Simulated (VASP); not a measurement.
# Al17N16 (a cell with a defect) in VASP: notebook

The runs below take Al17N16 (a cell with a defect) through single point, with PBE.

Everything below comes from runs of VASP 6.6.1. Logs are shortened: lines on timing, memory, paths and dates and some standing lists are left out, and cuts for length are marked.

## Step 1: The cell of the first run

The cell holds a defect, 33 atoms: a = 6.260 Å, b = 6.260 Å, c = 10.035 Å, α = 90.00°, β = 90.00°, γ = 120.00°.

## Step 2: Single point, PBE

INCAR reads:

```
SYSTEM = Al17N16
PREC = Accurate
ENCUT = 520
EDIFF = 1E-6
ISMEAR = -1
SIGMA = 0.01
LREAL = Auto
LASPH = .True.
NELM = 120
ALGO = Normal
ISIF = 2
LWAVE = .False.
LCHARG = .False.
GGA = PE
NELECT = 130.0
NBANDS = 88
GGA_COMPAT = .False.
```

KPOINTS reads:

```
regular mesh
0
Gamma
  1 1 1
  0 0 0
```

POSCAR reads:

```
Al17N16
1.0
    6.2595139100      0.0000000600      0.0000000000
   -3.1297570100      5.4208980300      0.0000000000
    0.0000000000      0.0000000000     10.0348065900
Al N
17 16
Direct
    0.3126882919      0.1560791176      0.1751733812
    0.1710921208      0.3623279720      0.5320479226
    0.3325469085      0.1662346303      0.7338980511
    0.1606476335      0.3430499855      0.9794108050
    0.3252980345      0.6624142274      0.2381775850
    0.1711587336      0.8087527132      0.5319416924
    0.3508244527      0.6753724122      0.7591327179
    0.1606480932      0.8172727039      0.9794455839
    0.8300169265      0.1745948632      0.2286024130
    0.6620349937      0.3309506931      0.5001109842
    0.8270818668      0.1644601956      0.7530063417
    0.6665457200      0.3331566006      0.9891932556
    0.8300788447      0.6551320336      0.2286525385
    0.6592300443      0.8295719520      0.4981863831
    0.8271102644      0.6625457499      0.7529663808
    0.6679236934      0.8338313938      0.9999202187
    0.0797353575      0.0399278854      0.3749519202
    0.3069686810      0.1535118309      0.5232328050
    0.1542406484      0.3476680396      0.1670845357
    0.3265381195      0.1631030459      0.9529270858
    0.1630464195      0.3450776937      0.7177089001
    0.3313113055      0.6655697931      0.4455287663
    0.1542585794      0.8060369272      0.1670630106
    0.3508494977      0.6752895846      0.9398582738
    0.1630627992      0.8178877311      0.7175950962
    0.8564996741      0.1689203419      0.4339405011
    0.6542009139      0.3269511714      0.1821169131
    0.8222846436      0.1600188651      0.9396651461
    0.6768939653      0.3383985364      0.6908705153
    0.8564460824      0.6874080508      0.4339709950
    0.6675154225      0.8335819886      0.1956751216
    0.8223153626      0.6620371626      0.9396400335
    0.6728932995      0.8364269046      0.6852196839
```

Potentials or basis: VASP PAW PBE potentials, release 64 (Al, N).

On the command line:

```console
> cat potpaw_PBE.64/Al/POTCAR potpaw_PBE.64/N/POTCAR > POTCAR
> mpirun -np 1 vasp_gam > vasp.out
```

OUTCAR:

```text
SYSTEM = Al17N16
   PREC = Accurate
   ENCUT = 520
   EDIFF = 1E-6
   ISMEAR = -1
   LREAL = Auto
   LASPH = .True.
   NELM = 120
   ISIF = 2
   GGA = PE
   NELECT = 130.0

 ion  position               nearest neighbor table
   1  0.313  0.156  0.175-  27 1.85  19 1.90  23 1.90  20 2.23  17 2.37  12 2.68   8 2.69   4 2.69
                            13 3.13   9 3.13   5 3.19   5 3.19   9 3.23  13 3.23
   2  0.171  0.362  0.532-  22 1.86  21 1.87  18 1.88  26 1.98  17 2.39   6 2.79   3 2.81   7 2.84
                            11 2.90  14 3.01  10 3.11  10 3.19  14 3.29
   3  0.333  0.166  0.734-  21 1.90  25 1.90  29 1.92  18 2.12  20 2.20   2 2.81   6 2.81  10 2.95
                             4 3.11   8 3.11  11 3.11  15 3.11  12 3.14   7 3.14   7 3.14  15 3.16
   4  0.161  0.343  0.979-  24 1.85  28 1.88  19 1.88  20 1.89   1 2.69   7 2.86  11 2.90   8 2.97
                            12 3.06   9 3.08   3 3.11   5 3.12  16 3.13  16 3.14  12 3.20   8 3.29
   5  0.325  0.662  0.238-  23 1.85  19 1.85  31 1.90  22 2.08  16 3.03   9 3.08  13 3.08   4 3.12
                             8 3.12  14 3.18  13 3.18   9 3.18   1 3.19   1 3.19
   6  0.171  0.809  0.532-  22 1.86  25 1.87  18 1.88  30 1.98  17 2.39   2 2.79   3 2.81   7 2.85
                            15 2.90  14 3.01  10 3.11  10 3.19  14 3.29
   7  0.351  0.675  0.759-  24 1.81  21 1.84  25 1.84  33 1.90   2 2.84   6 2.85   8 2.85   4 2.86
                            16 2.97  11 3.02  15 3.02  14 3.11   3 3.14   3 3.14  15 3.24  11 3.24
   8  0.161  0.817  0.979-  24 1.85  32 1.88  23 1.88  20 1.89   1 2.69   7 2.85  15 2.91   4 2.97
                            12 3.06  13 3.08   3 3.11   5 3.12  16 3.13  16 3.14  12 3.20   4 3.29
   9  0.830  0.175  0.229-  27 1.84  19 1.86  31 1.88  26 2.07  17 2.57  16 2.95  12 2.97  13 3.01
                             4 3.08   5 3.08   1 3.13   5 3.18   1 3.23  10 3.24  13 3.25  14 3.29
  10  0.662  0.331  0.500-  29 1.92  18 1.94  30 2.05  26 2.05   3 2.95   2 3.11  15 3.11  11 3.11
                             6 3.11  14 3.13  14 3.13   6 3.19   2 3.19  13 3.24   9 3.24
  11  0.827  0.164  0.753-  21 1.86  29 1.87  28 1.87  33 1.90   2 2.90   4 2.90  12 2.97   7 3.02
                            16 3.06   3 3.11  10 3.11  15 3.12  14 3.14  15 3.14   3 3.16   7 3.24
  12  0.667  0.333  0.989-  28 1.85  32 1.85  20 1.88  27 1.94   1 2.68  11 2.97  15 2.97   9 2.97
                            13 2.97   8 3.06   4 3.06  16 3.13  16 3.13   3 3.14   4 3.20   8 3.20
  13  0.830  0.655  0.229-  27 1.84  23 1.86  31 1.88  30 2.07  17 2.58  16 2.95  12 2.97   9 3.01
                             8 3.08   5 3.08   1 3.13   5 3.18   1 3.23  10 3.24   9 3.25  14 3.29
  14  0.659  0.830  0.498-  22 1.85  33 1.88  26 1.96  30 1.96  17 2.59   6 3.01   2 3.01   7 3.11
                            10 3.13  10 3.13  15 3.14  11 3.14   5 3.18   9 3.29   2 3.29   6 3.29
  15  0.827  0.663  0.753-  25 1.86  29 1.87  32 1.87  33 1.91   6 2.90   8 2.91  12 2.97   7 3.02
                            16 3.06   3 3.11  10 3.11  11 3.12  14 3.14  11 3.14   3 3.16   7 3.24
  16  0.668  0.834  1.000-  24 1.82  28 1.87  32 1.87  31 1.96   9 2.95  13 2.95   7 2.97   5 3.03
                            15 3.06  11 3.06   8 3.13  12 3.13  12 3.13   4 3.13   4 3.14   8 3.14
  17  0.080  0.040  0.375-  18 1.93  26 2.02  30 2.02   1 2.37   2 2.39   6 2.39   9 2.57  13 2.58
                            14 2.59
  18  0.307  0.154  0.523-   2 1.88   6 1.88  17 1.93  10 1.94   3 2.12
  19  0.154  0.348  0.167-   5 1.85   9 1.86   4 1.88   1 1.90
  20  0.327  0.163  0.953-  12 1.88   4 1.89   8 1.89   3 2.20   1 2.23
  21  0.163  0.345  0.718-   7 1.84  11 1.86   2 1.87   3 1.90
  22  0.331  0.666  0.446-  14 1.85   6 1.86   2 1.86   5 2.08
  23  0.154  0.806  0.167-   5 1.85  13 1.86   8 1.88   1 1.90
  24  0.351  0.675  0.940-   7 1.81  16 1.82   8 1.85   4 1.85
  25  0.163  0.818  0.718-   7 1.84  15 1.86   6 1.87   3 1.90
  26  0.856  0.169  0.434-  14 1.96   2 1.98  17 2.02  10 2.05   9 2.07
  27  0.654  0.327  0.182-   9 1.84  13 1.84   1 1.85  12 1.94
  28  0.822  0.160  0.940-  12 1.85  16 1.87  11 1.87   4 1.88
  29  0.677  0.338  0.691-  15 1.87  11 1.87  10 1.92   3 1.92
  30  0.856  0.687  0.434-  14 1.96   6 1.98  17 2.02  10 2.05  13 2.07
  31  0.668  0.834  0.196-   9 1.88  13 1.88   5 1.90  16 1.96
  32  0.822  0.662  0.940-  12 1.85  16 1.87  15 1.87   8 1.88
  33  0.673  0.836  0.685-  14 1.88   7 1.90  11 1.90  15 1.91

  LATTYP: Found a hexagonal cell.
 ALAT       =     6.2595139100
 C/A-ratio  =     1.6031287308

  Lattice vectors:

 A1 = (   6.2595139100,   0.0000000600,   0.0000000000)
 A2 = (  -3.1297570100,   5.4208980300,   0.0000000000)
 A3 = (   0.0000000000,   0.0000000000,  10.0348065900)

Analysis of symmetry for initial positions (statically):
=====================================================================
 Subroutine PRICEL returns:
 Original cell was already a primitive cell.

 Routine SETGRP: Setting up the symmetry group for a
 hexagonal supercell.

 Subroutine GETGRP returns: Found  1 space group operations
 (whereof  1 operations were pure point group operations)
 out of a pool of 24 trial point group operations.

The static configuration has the point symmetry C_1 .

Analysis of symmetry for dynamics (positions and initial velocities):
=====================================================================
 Subroutine PRICEL returns:
 Original cell was already a primitive cell.

 Routine SETGRP: Setting up the symmetry group for a
 hexagonal supercell.

 Subroutine GETGRP returns: Found  1 space group operations
 (whereof  1 operations were pure point group operations)
 out of a pool of 24 trial point group operations.

The dynamic configuration has the point symmetry C_1 .

 Subroutine INISYM returns: Found  1 space group operations
 (whereof  1 operations are pure point group operations),
[... 94 lines left out ...]

 Generating k-lattice:

  Cartesian coordinates                     Fractional coordinates (reciprocal lattice)
     0.159756813  0.092235641  0.000000000     1.000000000  0.000000000  0.000000000
    -0.000000002  0.184471279  0.000000000     0.000000000  1.000000000  0.000000000
     0.000000000  0.000000000  0.099653141     0.000000000  0.000000000  1.000000000

  Length of vectors
     0.184471279  0.184471279  0.099653141

  Shift w.r.t. Gamma in fractional coordinates (k-lattice)
     0.000000000  0.000000000  0.000000000

 Subroutine IBZKPT returns following result:
 ===========================================

 Found      1 irreducible k-points:

 Following reciprocal coordinates:
            Coordinates               Weight
  0.000000  0.000000  0.000000      1.000000
   k-points           NKPTS =      1   k-points in BZ     NKDIM =      1   number of bands    NBANDS=     88
   number of dos      NEDOS =    301   number of ions     NIONS =     33
   total plane-waves  NPLWV = 184320
   dimension x,y,z NGX =    48 NGY =   48 NGZ =   80
   dimension x,y,z NGXF=    96 NGYF=   96 NGZF=  160
   ions per type =              17  16
   NGX,Y,Z   is equivalent  to a cutoff of  12.75, 12.75, 13.25 a.u.
   NGXF,Y,Z  is equivalent  to a cutoff of  25.50, 25.50, 26.51 a.u.
 SYSTEM =  Al17N16
   PREC   = accura    normal or accurate (medium, high low for compatibility)
   ISTART =      0    job   : 0-new  1-cont  2-samecut
   ICHARG =      2    charge: 1-file 2-atom 10-const
   ISPIN  =      1    spin polarized calculation?
   LNONCOLLINEAR =      F non collinear calculations
   LSORBIT =      F    spin-orbit coupling
   LASPH  =      T    aspherical Exc in radial PAW
   ENCUT  =  520.0 eV  38.22 Ry    6.18 a.u.  11.64 11.64 18.66*2*pi/ulx,y,z
   NELM   =    120;   NELMIN=  2; NELMDL= -5     # of ELM steps
   EDIFF  = 0.1E-05   stopping-criterion for ELM
   LREAL  =      T    real-space projection
   EDIFFG = 0.1E-04   stopping-criterion for IOM
   NSW    =      0    number of steps for IOM
   IBRION =     -1    ionic relax: 0-MD 1-quasi-New 2-CG
   NFREE  =      0    steps in history (QN), initial steepest desc. (CG)
   ISIF   =      2    stress and relaxation
   ISYM   =      2    0-nonsym 1-usesym 2-fastsym
   POTIM  = 0.5000    time-step for ionic-motion
   TEBEG  =    0.0;   TEEND  =   0.0 temperature during run
   PSTRESS=    0.0 pullay stress
   NELECT =     130.0000    total number of electrons
   NUPDOWN=      -1.0000    fix difference up-down
   EMIN   =  10.00;   EMAX   =-10.00  energy-range for DOS
   EFERMI =   0.00;   METHOD = LEGACY
   ISMEAR =    -1;   SIGMA  =   0.01  broadening in eV -4-tet -1-fermi 0-gaus
   EFERMI_NEDOS =   21; number of points for ismear=-14 and -15
   IALGO  =     38    algorithm
   IMIX   =      4    mixing-type and parameters
     AMIX     =   0.40;   BMIX     =  1.00
     AMIX_MAG =   1.60;   BMIX_MAG =  1.00
  volume/ion in A,a.u.               =      10.32        69.63
  Fermi-wavevector in a.u.,A,eV,Ry     =   1.187633  2.244301 19.190645  1.410473
  Thomas-Fermi vector in A             =   2.323780
   LORBIT       =      0    0 simple, 1 ext, 2 COOP (PROOUT), +10 PAW based schemes
   GGA     = PE    functional components
   LHFCALC =     F    Hartree Fock is set to
   AEXX    =    0.0000 exact exchange contribution
   IVDW    =     0    specifies the selected vdW correction
   LEPSILON=     F    determine dielectric tensor
   LRPA    =     F    only Hartree local field effects (RPA)
 non-spin polarized calculation
  energy-cutoff  :      520.00
  volume of cell :      340.50
 maximum number of plane-waves:      4582
 NGX is ok and might be reduce to    48

 number of electron     129.9999996 magnetization

 Free energy of the ion-electron system (eV)
  ---------------------------------------------------
  ext. energy  EPLUGINS =         0.00000000
  ---------------------------------------------------
  free energy    TOTEN  =      -234.44357550 eV

  energy without entropy =     -234.44357550  energy(sigma->0) =     -234.44357550

 E-fermi :   9.2526     XC(G=0): -10.9237

 val. band max:        8.9400920568   @ k =   0.0000   0.0000   0.0000
 cond. band min:      10.2416665390   @ k =   0.0000   0.0000   0.0000
 fundamental gap:      1.3015744821
 Fermi energy:         9.2525771014

 k-point     1 :       0.0000    0.0000    0.0000
  band No.  band energies     occupation
      1      -8.9492      2.00000
      2      -8.0409      2.00000
      3      -7.8296      2.00000
      4      -7.0275      2.00000
      5      -6.9878      2.00000
      6      -6.8590      2.00000
[... 69 lines left out ...]
     76      12.4524      0.00000
     77      12.6075      0.00000
 [bands above 77 left out]

------------------------ aborting loop because EDIFF is reached ----------------------------------------

  FORCE on cell =-STRESS in cart. coord.  units (eV):
  Direction    XX          YY          ZZ          XY          YZ          ZX
  --------------------------------------------------------------------------------------
  -------------------------------------------------------------------------------------
  Total       15.4165642     21.3408680      2.7754333     -5.1536793      0.7284667      1.2274527
  in kB       72.5399616    100.4157430     13.0593189    -24.2497418      3.4276733      5.7755650
  external PRESSURE =      62.0050079 kB  Pullay stress =       0.0000000 kB

 VOLUME and BASIS-vectors are now :
 -----------------------------------------------------------------------------
  energy-cutoff  :      520.00
  volume of cell :      340.50
      direct lattice vectors                 reciprocal lattice vectors
     6.259513910  0.000000060  0.000000000     0.159756813  0.092235641  0.000000000
    -3.129757010  5.420898030  0.000000000    -0.000000002  0.184471279  0.000000000
     0.000000000  0.000000000 10.034806590     0.000000000  0.000000000  0.099653141

 POSITION                                       TOTAL-FORCE (eV/Angst)
 -----------------------------------------------------------------------------------
      1.46879      0.84609      1.75783        -0.004047     -0.001237     -0.004472
     -0.06305      1.96414      5.33900         0.005818     -0.004602     -0.017896
      1.56131      0.90114      7.36452         0.001096     -0.005050     -0.002334
     -0.06809      1.85964      9.82820         0.003673     -0.005928      0.013782
     -0.03699      3.59088      2.39007        -0.001936      0.000249     -0.001633
     -1.45983      4.38417      5.33793        -0.004574      0.005476     -0.017512
[... 25 lines left out ...]
      3.07528      3.58884      9.42911         0.001925      0.004025      0.000902
      1.59417      4.53418      6.87605        -0.003883     -0.004233      0.006701
 -----------------------------------------------------------------------------------
    total drift:                               -0.009352     -0.005300      0.008992

  FREE ENERGIE OF THE ION-ELECTRON SYSTEM (eV)
  ---------------------------------------------------
  free  energy   TOTEN  =      -234.4435754996 eV

  energy  without entropy=     -234.4435754996  energy(sigma->0) =     -234.44357550
```

It took 84 s on 1 thread of Intel Xeon 8481C, shared host; peak memory 0.4 GiB.

What came out:

- Free energy: -234.4436 eV
- Largest force: 0.019 eV/Å

Forces in eV/Å, atoms in the order of the input:
```
Al  -0.004 -0.001 -0.004
Al   0.006 -0.005 -0.018
Al   0.001 -0.005 -0.002
Al   0.004 -0.006  0.014
Al  -0.002  0.000 -0.002
Al  -0.005  0.005 -0.018
Al  -0.009 -0.002 -0.008
Al  -0.006  0.006  0.009
Al   0.004 -0.004  0.001
Al   0.000  0.005 -0.006
Al   0.000  0.002  0.004
Al  -0.002 -0.001 -0.001
Al   0.000  0.010  0.004
Al   0.007 -0.001 -0.013
Al   0.005  0.000  0.005
Al   0.001 -0.001  0.008
Al   0.010  0.000 -0.009
N    0.000 -0.002  0.009
N   -0.002  0.005  0.004
N   -0.001  0.000 -0.009
N   -0.002 -0.001 -0.003
N    0.001  0.002 -0.001
N   -0.002  0.001  0.003
N    0.001 -0.001  0.002
N    0.001 -0.003  0.001
N   -0.002 -0.002  0.002
N   -0.005 -0.002  0.004
N    0.005  0.001  0.002
N    0.000 -0.002  0.010
N   -0.001  0.000  0.000
N   -0.003  0.000  0.003
N    0.002  0.004  0.001
N   -0.004 -0.004  0.007
```

Levels at points of the mesh, in eV from the Fermi level:
```csv
k point,band 63,band 64,band 65,band 66,band 67,band 68
"(0.00, 0.00, 0.00)",-2.76,-2.58,-0.31,0.99,1.37,1.58
```

Caveat: the k points lie up to 1.16 Å⁻¹ apart, too coarse for converged energies, forces and pressures; the cell carries a net charge on a neutralising background, which shifts energy and pressure; the cell is charged against a uniform background, so pressure and absolute levels hang on convention.

## Step 3: Single point, PBE

INCAR reads:

```
PREC     = Accurate       # precision mode
ENCUT    = 520            # plane-wave cutoff, eV
EDIFF    = 1E-6           # SCF threshold, eV
ISMEAR   = -1             # smearing method
SIGMA    = 0.01           # smearing width, eV
LREAL    = Auto         
LASPH    = True           # aspherical terms in the spheres
NELM     = 120            # most SCF steps
ALGO     = Normal         # electronic algorithm
ISIF     = 2              # what is computed and relaxed
LWAVE    = False          # write WAVECAR
LCHARG   = False          # write CHGCAR
GGA      = PE             # functional
NBANDS   = 88             # bands
NELECT   = 130.0        
GGA_COMPAT= False
```

KPOINTS reads:

```
Automatic mesh
0
Gamma
  1 1 1
```

POSCAR reads:

```
Al17N16
1.0
    6.2595139100      0.0000000600      0.0000000000
   -3.1297570100      5.4208980300      0.0000000000
    0.0000000000      0.0000000000     10.0348065900
Al N
17 16
Direct
    0.4029008786      0.2020261163      0.1715383336
    0.1570075971      0.3502192773      0.5229492918
    0.3366502059      0.1701843449      0.7048245461
    0.1436194565      0.3192688705      0.9993526941
    0.3122590552      0.6514946346      0.2561798254
    0.1639631534      0.8071468908      0.5267788624
    0.3339889487      0.6663895834      0.7676073207
    0.1458244395      0.8209838972      1.0024744284
    0.8102291185      0.1606014256      0.2407438527
    0.6536919715      0.3301725933      0.4777102535
    0.8278800109      0.1598406658      0.7458833345
    0.6844907871      0.3409346475      0.9678974789
    0.7986823309      0.6322826833      0.2473897207
    0.6612758691      0.8342984751      0.5027341538
    0.8308374071      0.6726376202      0.7469529116
    0.6527971049      0.8241092041      1.0005764346
    0.1043670785      0.0426123112      0.3455412886
    0.2963244617      0.1471903692      0.5060709396
    0.1580415782      0.3003566903      0.2085730284
    0.3390727291      0.1681627241      0.9824059798
    0.1649999824      0.3421248619      0.7102827480
    0.3274378887      0.6610129836      0.4487157734
    0.1591441302      0.8492096632      0.2096029436
    0.3150827369      0.6553268409      0.9588773748
    0.1689967013      0.8266386796      0.7130438375
    0.8457051749      0.1621727515      0.4346257161
    0.7562967368      0.3748472935      0.1459836806
    0.8219730320      0.1456367462      0.9304080668
    0.6811222926      0.3436983962      0.6809258294
    0.8601279206      0.7052028884      0.4373949772
    0.6414041209      0.8169496893      0.1961627244
    0.8252248289      0.6751071373      0.9316465560
    0.6561624989      0.8288091633      0.6905782327
```

Potentials or basis: VASP PAW PBE potentials, release 64 (Al, N).

On the command line:

```console
> cat potpaw_PBE.64/Al/POTCAR potpaw_PBE.64/N/POTCAR > POTCAR
> mpirun -np 1 vasp_gam > vasp.out
```

Wall time 85 s (1 thread of Intel Xeon 8481C, shared host); peak memory 0.4 GiB.

The run converged. Its results:

* Free energy: -234.1471 eV
* Largest force: 0.475 eV/Å

Forces in eV/Å, atoms in the order of the input:
```
Al   0.101 -0.046  0.083
Al   0.143 -0.062  0.232
Al  -0.045 -0.046  0.080
Al   0.094 -0.014  0.030
Al  -0.073  0.034 -0.020
Al  -0.036  0.134  0.256
Al   0.007  0.040 -0.020
Al  -0.056  0.064 -0.026
Al  -0.117  0.115  0.004
Al  -0.160 -0.060 -0.123
Al   0.054 -0.016 -0.098
Al  -0.041  0.015 -0.112
Al   0.165  0.181 -0.212
Al   0.017 -0.070  0.022
Al   0.006  0.022 -0.077
Al  -0.023 -0.036 -0.085
Al   0.261  0.241  0.315
N   -0.162 -0.032 -0.234
N    0.018  0.012  0.024
N   -0.060 -0.031  0.160
N   -0.023 -0.069 -0.066
N    0.127  0.085  0.050
N    0.099  0.098 -0.060
N    0.044 -0.052  0.091
N   -0.032 -0.007 -0.089
N    0.006 -0.119  0.090
N   -0.047 -0.231  0.060
N    0.014 -0.093 -0.007
N    0.006 -0.036 -0.118
N   -0.138 -0.119  0.005
N   -0.048  0.031 -0.057
N   -0.117  0.023  0.022
N    0.014  0.048 -0.116
```

Levels at points of the mesh, in eV from the Fermi level:
```tsv
k point	band 63	band 64	band 65	band 66	band 67	band 68
(0.00, 0.00, 0.00)	-2.88	-2.60	-0.27	0.90	1.76	1.95
```

Caveat: the k points lie up to 1.16 Å⁻¹ apart, too coarse for converged energies, forces and pressures; the cell carries a net charge on a neutralising background, which shifts energy and pressure; the cell is charged against a uniform background, so pressure and absolute levels hang on convention.

(Continued in part 2 of 2.)
